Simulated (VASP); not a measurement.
# Hf (P6_3/mmc) in VASP: single point with r2SCAN

Aim: the single point of Hf with r2SCAN.

Program: VASP 6.6.1. These are calculated values, not measurements. Logs are shortened: lines on timing, memory, paths and dates and some standing lists are left out, and cuts for length are marked.

### Step 1. The cell of the first run

It takes space group P6_3/mmc (No. 194, hexagonal). Conventional cell: a = 5.168 Å, b = 5.168 Å, c = 8.540 Å, α = 90.00°, β = 90.00°, γ = 120.00°. Within 4.2 Å of Hf (site symmetry 3m) lie 4 Hf at 3.17 to 3.19 Å.

### Step 2. Single point, r2SCAN

File POSCAR:

```
Hf
1.0
    5.1679332160      0.0000000000      0.0000000000
   -2.5839666080      4.4755614501      0.0000000000
    0.0000000000      0.0000000000      8.5398822108
Hf
4
Direct
    0.6666666667      0.3333333333      0.0629814339
    0.3333333333      0.6666666667      0.5629814339
    0.6666666667      0.3333333333      0.4370185661
    0.3333333333      0.6666666667      0.9370185661
```

File INCAR.step1:

```
SYSTEM = Hf
  PREC = Accurate
  ENCUT = 550
  ISMEAR = 0
  SIGMA = 0.1
  LREAL = .False.
  LASPH = .True.
  NELM = 120
  NBANDS = 28
  GGA = PE
  ALGO = Normal
  EDIFF = 1E-5
  LWAVE = .True.
  LCHARG = .False.
  GGA_COMPAT = .False.
```

File INCAR.step2:

```
SYSTEM = Hf
  PREC = Accurate
  ENCUT = 550
  EDIFF = 1E-6
  ISMEAR = 0
  SIGMA = 0.1
  LREAL = .False.
  LASPH = .True.
  NELM = 120
  ALGO = Normal
  ISIF = 2
  LWAVE = .False.
  LCHARG = .False.
  METAGGA = R2SCAN
  LMIXTAU = .True.
  NBANDS = 28
  ISTART = 1
  GGA_COMPAT = .False.
```

File KPOINTS:

```
Automatic mesh
0
Gamma
  6 6 2
  0 0 0
```

Potentials or basis: VASP PAW PBE potentials, release 64 (Hf_pv).

Run with:

```sh
> cat potpaw_PBE.64/Hf_pv/POTCAR > POTCAR
> cp INCAR.step1 INCAR
> mpirun -np 1 vasp_std > vasp.out
> cp INCAR.step2 INCAR
> mpirun -np 1 vasp_std > vasp.out
```

OUTCAR:

```text
SYSTEM = Hf
   PREC = Accurate
   ENCUT = 550
   EDIFF = 1E-6
   ISMEAR = 0
   LREAL = .False.
   LASPH = .True.
   NELM = 120
   ISIF = 2
   METAGGA = R2SCAN
   ISTART = 1

 ion  position               nearest neighbor table
   1  0.667  0.333  0.063-   4 3.17   4 3.17   4 3.17   3 3.19
   2  0.333  0.667  0.563-   3 3.17   3 3.17   3 3.17   4 3.19
   3  0.667  0.333  0.437-   2 3.17   2 3.17   2 3.17   1 3.19
   4  0.333  0.667  0.937-   1 3.17   1 3.17   1 3.17   2 3.19

  LATTYP: Found a hexagonal cell.
 ALAT       =     5.1679332160
 C/A-ratio  =     1.6524753424

  Lattice vectors:

 A1 = (   5.1679332160,   0.0000000000,   0.0000000000)
 A2 = (  -2.5839666080,   4.4755614501,   0.0000000000)
 A3 = (   0.0000000000,   0.0000000000,   8.5398822108)

Analysis of symmetry for initial positions (statically):
=====================================================================
 Subroutine PRICEL returns:
 Original cell was already a primitive cell.

 Routine SETGRP: Setting up the symmetry group for a
 hexagonal supercell.

 Subroutine GETGRP returns: Found 24 space group operations
 (whereof 12 operations were pure point group operations)
 out of a pool of 24 trial point group operations.

The static configuration has the point symmetry D_3d.
 The point group associated with its full space group is D_6h.

Analysis of symmetry for dynamics (positions and initial velocities):
=====================================================================
 Subroutine PRICEL returns:
 Original cell was already a primitive cell.

 Routine SETGRP: Setting up the symmetry group for a
 hexagonal supercell.

 Subroutine GETGRP returns: Found 24 space group operations
 (whereof 12 operations were pure point group operations)
 out of a pool of 24 trial point group operations.

The dynamic configuration has the point symmetry D_3d.
 The point group associated with its full space group is D_6h.

 Subroutine INISYM returns: Found 24 space group operations
 (whereof 12 operations are pure point group operations),
 and found     1 'primitive' translations

----------------------------------------------------------------------------------------

                                     Primitive cell

  volume of cell :     197.5224

  direct lattice vectors                    reciprocal lattice vectors
     5.167933216  0.000000000  0.000000000     0.193500953  0.111717827  0.000000000
    -2.583966608  4.475561450  0.000000000     0.000000000  0.223435654  0.000000000
     0.000000000  0.000000000  8.539882211     0.000000000  0.000000000  0.117097634

  length of vectors
     5.167933216  5.167933216  8.539882211     0.223435654  0.223435654  0.117097634

  position of ions in fractional coordinates (direct lattice)
     0.666666667  0.333333333  0.062981434
     0.333333333  0.666666667  0.562981434
     0.666666667  0.333333333  0.437018566
     0.333333333  0.666666667  0.937018566

  ion indices of the primitive-cell ions
   primitive index   ion index
                 1           1
                 2           2
                 3           3
                 4           4

----------------------------------------------------------------------------------------

 KPOINTS: Automatic mesh

Automatic generation of k-mesh.
 Grid dimensions read from file:
 generate k-points for:    6    6    2

 Generating k-lattice:

  Cartesian coordinates                     Fractional coordinates (reciprocal lattice)
     0.032250159  0.018619638  0.000000000     0.166666667 -0.000000000  0.000000000
     0.000000000  0.037239276  0.000000000     0.000000000  0.166666667  0.000000000
     0.000000000  0.000000000  0.058548817     0.000000000  0.000000000  0.500000000

  Length of vectors
     0.037239276  0.037239276  0.058548817

  Shift w.r.t. Gamma in fractional coordinates (k-lattice)
     0.000000000  0.000000000  0.000000000

 Subroutine IBZKPT returns following result:
 ===========================================

 Found     14 irreducible k-points:

 Following reciprocal coordinates:
            Coordinates               Weight
  0.000000  0.000000  0.000000      1.000000
  0.166667  0.000000  0.000000      6.000000
  0.333333  0.000000  0.000000      6.000000
  0.500000  0.000000  0.000000      3.000000
  0.166667  0.166667  0.000000      6.000000
  0.333333  0.166667  0.000000     12.000000
  0.333333  0.333333  0.000000      2.000000
  0.000000  0.000000  0.500000      1.000000
  0.166667  0.000000  0.500000      6.000000
  0.333333  0.000000  0.500000      6.000000
  0.500000  0.000000  0.500000      3.000000
  0.166667  0.166667  0.500000      6.000000
  0.333333  0.166667  0.500000     12.000000
  0.333333  0.333333  0.500000      2.000000
   k-points           NKPTS =     14   k-points in BZ     NKDIM =     14   number of bands    NBANDS=     28
   number of dos      NEDOS =    301   number of ions     NIONS =      4
   total plane-waves  NPLWV = 112000
   dimension x,y,z NGX =    40 NGY =   40 NGZ =   70
   dimension x,y,z NGXF=    80 NGYF=   80 NGZF=  140
   ions per type =               4
   NGX,Y,Z   is equivalent  to a cutoff of  12.87, 12.87, 13.63 a.u.
   NGXF,Y,Z  is equivalent  to a cutoff of  25.73, 25.73, 27.25 a.u.
 SYSTEM =  Hf
   PREC   = accura    normal or accurate (medium, high low for compatibility)
   ISTART =      1    job   : 0-new  1-cont  2-samecut
   ICHARG =      0    charge: 1-file 2-atom 10-const
   ISPIN  =      1    spin polarized calculation?
   LNONCOLLINEAR =      F non collinear calculations
   LSORBIT =      F    spin-orbit coupling
   LASPH  =      T    aspherical Exc in radial PAW
   ENCUT  =  550.0 eV  40.42 Ry    6.36 a.u.   9.88  9.88 16.33*2*pi/ulx,y,z
   NELM   =    120;   NELMIN=  2; NELMDL=  0     # of ELM steps
   EDIFF  = 0.1E-05   stopping-criterion for ELM
   LREAL  =      F    real-space projection
   EDIFFG = 0.1E-04   stopping-criterion for IOM
   NSW    =      0    number of steps for IOM
   IBRION =     -1    ionic relax: 0-MD 1-quasi-New 2-CG
   NFREE  =      0    steps in history (QN), initial steepest desc. (CG)
   ISIF   =      2    stress and relaxation
   ISYM   =      2    0-nonsym 1-usesym 2-fastsym
   POTIM  = 0.5000    time-step for ionic-motion
   TEBEG  =    0.0;   TEEND  =   0.0 temperature during run
   PSTRESS=    0.0 pullay stress
   NELECT =      40.0000    total number of electrons
   NUPDOWN=      -1.0000    fix difference up-down
   EMIN   =  10.00;   EMAX   =-10.00  energy-range for DOS
   EFERMI =   0.00;   METHOD = LEGACY
   ISMEAR =     0;   SIGMA  =   0.10  broadening in eV -4-tet -1-fermi 0-gaus
   EFERMI_NEDOS =   21; number of points for ismear=-14 and -15
   IALGO  =     38    algorithm
   IMIX   =      4    mixing-type and parameters
     AMIX     =   0.40;   BMIX     =  1.00
     AMIX_MAG =   1.60;   BMIX_MAG =  1.00
  volume/ion in A,a.u.               =      49.38       333.24
  Fermi-wavevector in a.u.,A,eV,Ry     =   0.961367  1.816721 12.574876  0.924227
  Thomas-Fermi vector in A             =   2.090733
   LORBIT       =      0    0 simple, 1 ext, 2 COOP (PROOUT), +10 PAW based schemes
   METAGGA = R2SCAN    functional components
   LHFCALC =     F    Hartree Fock is set to
   AEXX    =    0.0000 exact exchange contribution
   IVDW    =     0    specifies the selected vdW correction
   LEPSILON=     F    determine dielectric tensor
   LRPA    =     F    only Hartree local field effects (RPA)
 non-spin polarized calculation
 Gauss-broadening in eV      SIGMA  =   0.10
  energy-cutoff  :      550.00
  volume of cell :      197.52
 maximum number of plane-waves:      5812
 NGX is ok and might be reduce to    40
   NGX = 19   NGY = 19   NGZ = 33

 number of electron      40.0000003 magnetization

 Free energy of the ion-electron system (eV)
  ---------------------------------------------------
  ext. energy  EPLUGINS =         0.00000000
  ---------------------------------------------------
  free energy    TOTEN  =      -166.93495760 eV

  energy without entropy =     -166.85318263  energy(sigma->0) =     -166.89407012

 E-fermi :   0.2443     XC(G=0):  -8.2701

 val. band max:        0.2404373494   @ k =   0.5000   0.0000   0.0000
 cond. band min:       0.2461500145   @ k =   0.5000   0.0000   0.0000
 fundamental gap:      0.0057126651
 Fermi energy:         0.2443188337

 k-point     1 :       0.0000    0.0000    0.0000
  band No.  band energies     occupation
      1     -32.4321      2.00000
      2     -32.4321      2.00000
      3     -32.4130      2.00000
      4     -32.4130      2.00000
      5     -32.4073      2.00000
      6     -32.3920      2.00000
[... 20 lines left out ...]
     27       1.6851      0.00000
     28       1.8716      0.00000

 k-point     2 :       0.1667    0.0000    0.0000
  band No.  band energies     occupation
      1     -32.4455      2.00000
      2     -32.4376      2.00000
      3     -32.4185      2.00000
      4     -32.4126      2.00000
      5     -32.4078      2.00000
      6     -32.3679      2.00000
[... 20 lines left out ...]
     27       1.6466      0.00000
     28       1.9479      0.00000

 k-point     3 :       0.3333    0.0000    0.0000
  band No.  band energies     occupation
      1     -32.4566      2.00000
      2     -32.4480      2.00000
      3     -32.4288      2.00000
      4     -32.4244      2.00000
      5     -32.3939      2.00000
      6     -32.3310      2.00000
[... 20 lines left out ...]
     27       1.7961      0.00000
     28       2.0868      0.00000

 k-point     4 :       0.5000    0.0000    0.0000
  band No.  band energies     occupation
      1     -32.4586      2.00000
      2     -32.4528      2.00000
      3     -32.4336      2.00000
      4     -32.4314      2.00000
      5     -32.3837      2.00000
      6     -32.3117      2.00000
[... 20 lines left out ...]
     27       2.1505      0.00000
     28       2.2405      0.00000

 k-point     5 :       0.1667    0.1667    0.0000
  band No.  band energies     occupation
      1     -32.4531      2.00000
      2     -32.4478      2.00000
      3     -32.4283      2.00000
      4     -32.4212      2.00000
      5     -32.3951      2.00000
      6     -32.3386      2.00000
[... 20 lines left out ...]
     27       1.7603      0.00000
     28       2.0881      0.00000

 k-point     6 :       0.3333    0.1667    0.0000
  band No.  band energies     occupation
      1     -32.4590      2.00000
      2     -32.4526      2.00000
      3     -32.4383      2.00000
      4     -32.4327      2.00000
      5     -32.3739      2.00000
      6     -32.3049      2.00000
[... 153 lines left out ...]
      5     -32.3648      2.00000
      6     -32.3648      2.00000
[... 20 lines left out ...]
     27       2.3550      0.00000
     28       2.3550      0.00000

 k-point    12 :       0.1667    0.1667    0.5000
  band No.  band energies     occupation
      1     -32.4397      2.00000
      2     -32.4397      2.00000
      3     -32.4368      2.00000
      4     -32.4368      2.00000
      5     -32.3723      2.00000
      6     -32.3723      2.00000
[... 20 lines left out ...]
     27       1.7376      0.00000
     28       1.7376      0.00000

 k-point    13 :       0.3333    0.1667    0.5000
  band No.  band energies     occupation
      1     -32.4489      2.00000
      2     -32.4489      2.00000
      3     -32.4399      2.00000
      4     -32.4399      2.00000
      5     -32.3606      2.00000
      6     -32.3606      2.00000
[... 20 lines left out ...]
     27       1.8723      0.00000
     28       1.8723      0.00000

 k-point    14 :       0.3333    0.3333    0.5000
  band No.  band energies     occupation
      1     -32.4544      2.00000
      2     -32.4544      2.00000
      3     -32.4392      2.00000
      4     -32.4392      2.00000
      5     -32.3534      2.00000
      6     -32.3534      2.00000
[... 20 lines left out ...]
     27       1.8745      0.00000
     28       1.8745      0.00000

------------------------ aborting loop because EDIFF is reached ----------------------------------------

  FORCE on cell =-STRESS in cart. coord.  units (eV):
  Direction    XX          YY          ZZ          XY          YZ          ZX
  --------------------------------------------------------------------------------------
  -------------------------------------------------------------------------------------
  Total       -9.2489720     -9.2489720     -8.9862470      0.0000000      0.0000000      0.0000000
  in kB      -75.0218462    -75.0218462    -72.8907867      0.0000000      0.0000000      0.0000000
  external PRESSURE =     -74.3114930 kB  Pullay stress =       0.0000000 kB

 VOLUME and BASIS-vectors are now :
 -----------------------------------------------------------------------------
  energy-cutoff  :      550.00
  volume of cell :      197.52
      direct lattice vectors                 reciprocal lattice vectors
     5.167933216  0.000000000  0.000000000     0.193500953  0.111717827  0.000000000
    -2.583966608  4.475561450  0.000000000     0.000000000  0.223435654  0.000000000
     0.000000000  0.000000000  8.539882211     0.000000000  0.000000000  0.117097634

 POSITION                                       TOTAL-FORCE (eV/Angst)
 -----------------------------------------------------------------------------------
      2.58397      1.49185      0.53785         0.000000     -0.000000     -0.090338
     -0.00000      2.98371      4.80780        -0.000000      0.000000     -0.090338
      2.58397      1.49185      3.73209         0.000000     -0.000000      0.090338
     -0.00000      2.98371      8.00203        -0.000000      0.000000      0.090338
 -----------------------------------------------------------------------------------
    total drift:                               -0.000000      0.000000     -0.000000

  FREE ENERGIE OF THE ION-ELECTRON SYSTEM (eV)
  ---------------------------------------------------
  free  energy   TOTEN  =      -166.9349576023 eV

  energy  without entropy=     -166.8531826331  energy(sigma->0) =     -166.89407012
```

Run time: 7 min. Hardware: 1 thread of Intel Xeon 8481C, shared host; peak memory 0.39 GiB.

What came out:

| Item | Value |
| --- | --- |
| Free energy | -166.9350 eV |
| Pressure | -7.4 GPa |
| Largest force | 0.090 eV/Å |
| Band gap on the k mesh | zero (bands 20 and 21 overlap by 0.19 eV) |

Forces on the atoms (eV/Å):
```
Hf   0.000  0.000 -0.090
Hf   0.000  0.000 -0.090
Hf   0.000  0.000  0.090
Hf   0.000  0.000  0.090
```

Levels at points of the mesh, in eV from the Fermi level:
```csv
k point,band 17,band 18,band 19,band 20,band 21,band 22,band 23,band 24
"(0.00, 0.00, 0.00)",-0.21,-0.21,-0.21,-0.20,-0.12,0.20,0.20,0.52
"(0.50, 0.00, 0.00)",-0.68,-0.63,-0.25,0.00,0.00,0.11,0.27,0.43
"(0.00, 0.00, 0.50)",-0.05,-0.05,-0.05,-0.05,0.14,0.14,0.14,0.14
"(0.50, 0.00, 0.50)",-0.40,-0.40,-0.32,-0.32,0.12,0.12,0.17,0.17
```

Caveat: the k points lie up to 0.37 Å⁻¹ apart; the PAW data sets were made with another functional, which shifts forces and pressure a little; spin-orbit coupling is left out, which moves the levels of the heavy elements.
